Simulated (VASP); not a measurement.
EuCuTeF:

```xyz
8
Lattice="4.2378 0.0000 0.0000 0.0000 4.2378 0.0000 0.0000 0.0000 9.2415" Properties=species:S:1:pos:R:3 pbc="T T T"
Cu    2.1189    2.1189    4.6208
Cu    0.0000    0.0000    4.6208
Eu    2.1189    0.0000    1.4130
Eu    0.0000    2.1189    7.8285
F     0.0000    0.0000    0.0000
F     2.1189    2.1189    0.0000
Te    0.0000    2.1189    2.9788
Te    2.1189    0.0000    6.2627
```

* Program: VASP 6.6.1
* Task: relaxation of cell and atoms
* Functional: PBEsol
* Potentials or basis: VASP PAW PBE potentials, release 64 (Cu, Eu, F, Te)
* Cutoff: 600 eV
* k mesh: 6 × 6 × 4
* Occupations: gaussian, width 0.02 eV
* Spin: collinear spin, ferromagnetic start
* Starting moments: [0.0, 0.0, 7.44, 7.44, 0.0, 0.0, 0.0, 0.0] μB
* Hubbard terms: Eu f U = 6.0 eV, Cu d U = 4.0 eV

At the start: pressure -3.0 GPa; volume 20.75 Å³/atom.

Task: How do energy, volume and symmetry change on relaxing?

Result: Over 16 steps the energy falls by 10.6 meV/atom and the volume is 19.80 Å³/atom (-4.5 %); space group P4/nmm (No. 129, to 0.1 Å) before and after; moment 14.00 μB per cell.

The path:
| step | energy change (eV) | largest force (eV/Å) | pressure (GPa) | volume (Å³) |
| --- | --- | --- | --- | --- |
| 1 | 0.0000 | 0.3627 | -3.01 | 165.97 |
| 2 | -0.0803 | 0.0553 | 0.74 | 156.78 |
| 3 | -0.0843 | 0.0276 | 0.05 | 158.31 |
| 4 | -0.0842 | 0.0330 | -0.08 | 158.46 |
| 5 | -0.0846 | 0.0240 | -0.03 | 158.51 |
| 6 | -0.0850 | 0.0157 | -0.09 | 158.65 |
| 7 | -0.0850 | 0.0224 | 0.14 | 158.24 |
| 8 | -0.0850 | 0.0194 | -0.01 | 158.45 |
| 9 | -0.0850 | 0.0205 | 0.05 | 158.40 |
| 10 | -0.0850 | 0.0201 | 0.03 | 158.43 |
| 11 | -0.0850 | 0.0199 | -0.01 | 158.44 |
| 12 | -0.0850 | 0.0194 | 0.01 | 158.43 |
| 13 | -0.0851 | 0.0076 | 0.00 | 158.43 |
| 14 | -0.0850 | 0.0171 | -0.04 | 158.43 |
| 15 | -0.0851 | 0.0080 | -0.01 | 158.43 |
| 16 | -0.0851 | 0.0020 | 0.00 | 158.43 |

Final structure:
```yaml
crystal:
  lattice:
    - [4.18388, 0.00000, 0.00000]
    - [0.00000, 4.18388, 0.00000]
    - [0.00000, 0.00000, 9.05067]
  atoms:
    - { symbol: Cu, position: [0.50000, 0.50000, 0.50000] }
    - { symbol: Cu, position: [0.00000, 0.00000, 0.50000] }
    - { symbol: Eu, position: [0.50000, 0.00000, 0.15126] }
    - { symbol: Eu, position: [0.00000, 0.50000, 0.84874] }
    - { symbol: F, position: [0.00000, 0.00000, 0.00000] }
    - { symbol: F, position: [0.50000, 0.50000, 0.00000] }
    - { symbol: Te, position: [0.00000, 0.50000, 0.32402] }
    - { symbol: Te, position: [0.50000, 0.00000, 0.67598] }
```

Caveat: the PAW data sets were made with another functional, which shifts forces and pressure a little.

The PBEsol+U cell relaxation behind this (8 atoms in its input) needed 53 min on 4 MPI ranks of Intel Xeon Platinum 8488C (Sapphire Rapids). The command was `mpirun -np 4 vasp_std > vasp.out`. The host was shared with other jobs, which can slow a run.
